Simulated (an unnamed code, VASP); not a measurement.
## One calculation of Ta3B2N, two programs

INCAR

```
SYSTEM = Ta3B2N
PREC = Accurate
ENCUT = 600
EDIFF = 1E-6
ISMEAR = 0
SIGMA = 0.1
LREAL = .FALSE.
LASPH = .TRUE.
NELM = 80
ALGO = Normal
ISIF = 3
LWAVE = .FALSE.
LCHARG = .FALSE.
GGA = PE
IBRION = 2
NSW = 90
EDIFFG = -0.04
```

File KPOINTS:

```
Automatic mesh
0
G
  6 6 6
  0 0 0
```

POSCAR

```
Ta3B2N
1.0
    5.3670496500      0.0000000000      0.0000000000
   -2.6835248200      4.6480013400      0.0000000000
    0.0000000000      0.0000000000      2.9708808600
Ta B N
3 2 1
Direct
    0.5000000000      0.0000000000      0.5000000000
    0.0000000000      0.5000000000      0.5000000000
    0.5000000000      0.5000000000      0.5000000000
    0.6666666700      0.3333333300      0.0000000000
    0.3333333300      0.6666666700      0.0000000000
    0.0000000000      0.0000000000      0.0000000000
```

Input for the unnamed code:

```yaml
crystal:
  lattice:
    - [5.36704965, 0.0, 0.0]
    - [-2.68352482, 4.64800134, 0.0]
    - [0.0, 0.0, 2.97088086]
  atoms:
    - { symbol: Ta, position: [0.5, 0.0, 0.5] }
    - { symbol: Ta, position: [0.0, 0.5, 0.5] }
    - { symbol: Ta, position: [0.5, 0.5, 0.5] }
    - { symbol: B, position: [0.66666667, 0.33333333, 0.0] }
    - { symbol: B, position: [0.33333333, 0.66666667, 0.0] }
    - { symbol: "N", position: [0.0, 0.0, 0.0] }
basis:
  ecutwfc: 420
kpoints:
  mp_grid: { grid: [6, 6, 6] }
hamiltonian:
  xc: pbe
scf:
  occupations: { method: gaussian, width: 0.1 }
  lower_state_search: "off"
output:
  forces: true
  stress: true
  eigenvalues: true
relax:
  adjacent_minimum: "off"
  f_tol: 0.04
  max_steps: 70
  cell: { stress_tol: 0.4 }
```

Change from the starting cell: species swapped into the LuB2Ru3 type (P6/mmm, No. 191).

Alike in both runs: task relaxation of cell and atoms; functional PBE; k mesh 6 × 6 × 6; occupations gaussian, width 0.1 eV; no spin polarisation.

|  | VASP | unnamed code |
| --- | --- | --- |
| version | VASP 6.6.1 | unnamed code |
| potentials or method | VASP PAW PBE potentials, release 64 (Ta_pv, B, N), cutoff 600 eV | scalar-relativistic, plane waves, PAW |
| valence electrons in the cell | 44 | 50 |

|  | VASP | unnamed code | unnamed code less VASP |
| --- | --- | --- | --- |
| gap on the k mesh at the Fermi level, each at its own relaxed structure (eV) | none | none | - |
| relaxed volume (Å³/atom) | 14.88 | 14.88 | +0.004 |
| relaxed cell length with the largest relative difference (Å) | 3.144 | 3.141 | -0.0032 |

A gap of «none» marks a metal or a gap that the smearing closes. VASP's potentials hold 44 valence electrons a cell and the unnamed code's 50, so a difference there can come from the potentials and not from the codes.

Neither program's run includes spin-orbit coupling. Noted on VASP's run: the volume moved by over 15 %.

Time and hardware:

- unnamed code: 23 s of wall time on 1 thread of an AMD EPYC 7R43 (Zen 3), started by `dft run input.yaml --threads 1 --pin off --max-ram 2560MiB --backend cpu --events-out ev --progress --plain --runs-dir out`.

Each time is that of a single run on a shared host, so it is rough. The unnamed code's time covers its whole relaxation, of 7 steps. The unnamed code was a development build. These times show the scale of the cost.
